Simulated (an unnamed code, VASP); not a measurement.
One calculation of TiHg, two programs

Contents of INCAR:

```
PREC     = Accurate       # precision mode
ENCUT    = 520            # plane-wave cutoff, eV
EDIFF    = 1E-6           # SCF threshold, eV
ISMEAR   = -1             # smearing method
SIGMA    = 0.08           # smearing width, eV
LREAL    = False          # projectors in reciprocal space
LASPH    = True           # aspherical terms in the spheres
NELM     = 60             # most SCF steps
ALGO     = Normal         # electronic algorithm
ISIF     = 2              # what is computed and relaxed
LWAVE    = False          # write WAVECAR
LCHARG   = True           # write CHGCAR
GGA      = CA             # functional
LELF     = True           # ELF
LVHAR    = True         
NBANDS   = 19             # bands
```

Contents of KPOINTS:

```
regular mesh
0
Gamma
  14 14 10
```

File POSCAR:

```
TiHg
1.0
    2.9789100000      0.0000000000      0.0000000000
    0.0000000000      2.9789100000      0.0000000000
    0.0000000000      0.0000000000      4.0410000000
Ti Hg
1 1
Direct
    0.5000000000      0.5000000000      0.5000000000
    0.0000000000      0.0000000000      0.0000000000
```

Input for the unnamed code:

```yaml
crystal:
  lattice:
    - [2.97891, 0.0, 0.0]
    - [0.0, 2.97891, 0.0]
    - [0.0, 0.0, 4.041]
  atoms:
    - { symbol: Ti, position: [0.5, 0.5, 0.5] }
    - { symbol: Hg, position: [0.0, 0.0, 0.0] }
kpoints:
  mp_grid: { grid: [14, 14, 10] }
  band_path:
    path:
      - [0.0, 0.0, 0.0]
      - [0.0, 0.5, 0.0]
      - [0.5, 0.5, 0.0]
      - [0.0, 0.0, 0.0]
      - [0.0, 0.0, 0.5]
      - [0.0, 0.5, 0.5]
      - [0.5, 0.5, 0.5]
      - [0.0, 0.0, 0.5]
      - [0.0, 0.5, 0.0]
    npoints: 5
scf:
  occupations: { method: fermi_dirac, width: 0.08 }
hamiltonian:
  xc: lda
  pseudopotentials: { kind: all_electron, lapw: { basis_error: 0.001 } }
output:
  forces: true
  stress: true
  eigenvalues: true
```

Change from the starting cell: equal xx and yy strain of -1 %.

Alike in both runs: task single point; functional LDA; k mesh 14 × 14 × 10; occupations fermi-dirac, width 0.08 eV; no spin polarisation.

|  | VASP | unnamed code |
| --- | --- | --- |
| version | VASP 6.6.1 | unnamed code |
| potentials or method | VASP PAW LDA potentials, release 64 (Ti_sv, Hg), cutoff 520 eV | all-electron LAPW, scalar-relativistic |

|  | VASP | unnamed code | unnamed code less VASP |
| --- | --- | --- | --- |
| pressure (GPa) | -3.6 | -4.5 | -0.95 |
| traceless stress, the component that is largest in VASP (GPa) | 0.16 | 0.20 | +0.041 |

LDA's correlation is that of Perdew and Zunger in VASP and of Perdew and Wang (1992) in the unnamed code. The unnamed code ran all-electron here, and VASP with PAW potentials.

Spin-orbit coupling is off throughout.

Time and hardware:

|  | unnamed code | VASP |
| --- | --- | --- |
| wall time | 36 s | not given |
| run on | 1 thread | 1 core |
| processor | Intel Xeon 6975P-C (Granite Rapids) | Intel Xeon Platinum 8488C (Sapphire Rapids) |
| launch command | `dft run input.yaml --threads 1 --pin off --max-ram 3072MiB --backend cpu --events-out ev --progress --plain --runs-dir out` | `mpirun -np 1 vasp_std > vasp.out` |

Each run was timed once on a shared host, so it is rough. A time includes anything else that the run computed. The unnamed code was a development build.
